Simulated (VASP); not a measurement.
Here is a VASP 6.6.1 calculation.

Contents of INCAR:

```
  PREC = Accurate
  ENCUT = 400
  EDIFF = 1E-6
  ISMEAR = 0
  SIGMA = 0.05
  LREAL = F
  LASPH = T
  NELM = 120
  ALGO = Normal
  ISIF = 2
  LWAVE = F
  LCHARG = F
  LDIPOL = T
  IDIPOL = 3
  DIPOL = 0.5 0.5 0.379
  GGA = PE
  IVDW = 12
  NBANDS = 26
  GGA_COMPAT = F
  NELMDL = -8
```

KPOINTS

```
Automatic mesh
0
Gamma
  6 6 1
```

The input POSCAR:

```
CdTe
1.0
    4.6795456518      0.0000000000      0.0000000000
   -2.3397728259      4.0526054126      0.0000000000
    0.0000000000      0.0000000000     18.5599104577
Cd Te
2 2
Direct
    0.3333333333      0.6666666667      0.2710118263
    0.2222222222      1.4444444444      0.5150838674
    0.6666666667      0.3333333333      0.2424580663
    0.5555555556      1.1111111111      0.4865301074
```

Potentials or basis: VASP PAW PBE potentials, release 64 (Cd, Te).

Run with:

```bash
$ cat potpaw_PBE.64/Cd/POTCAR potpaw_PBE.64/Te/POTCAR > POTCAR
$ mpirun -np 1 vasp_std > vasp.out
```

(1) What does it give for the dispersion energy per atom?

(2) What does it give for the band gap on the k mesh?

(3) Estimate the largest force.

Answers

(1) -0.202 eV.

(2) 0.56 eV.

(3) 0.101 eV/Å.

Caveat: the cell differs from its parent crystal (layers slid over each other); semilocal functionals underestimate gaps, and a narrow one can read as zero; spin-orbit coupling is left out, which moves the levels of the heavy elements.

Cost: the PBE+D3(BJ) single point behind this (4 atoms in its input) took 2.2 min on one MPI rank of Intel Xeon 8481C. The host was shared with other jobs.
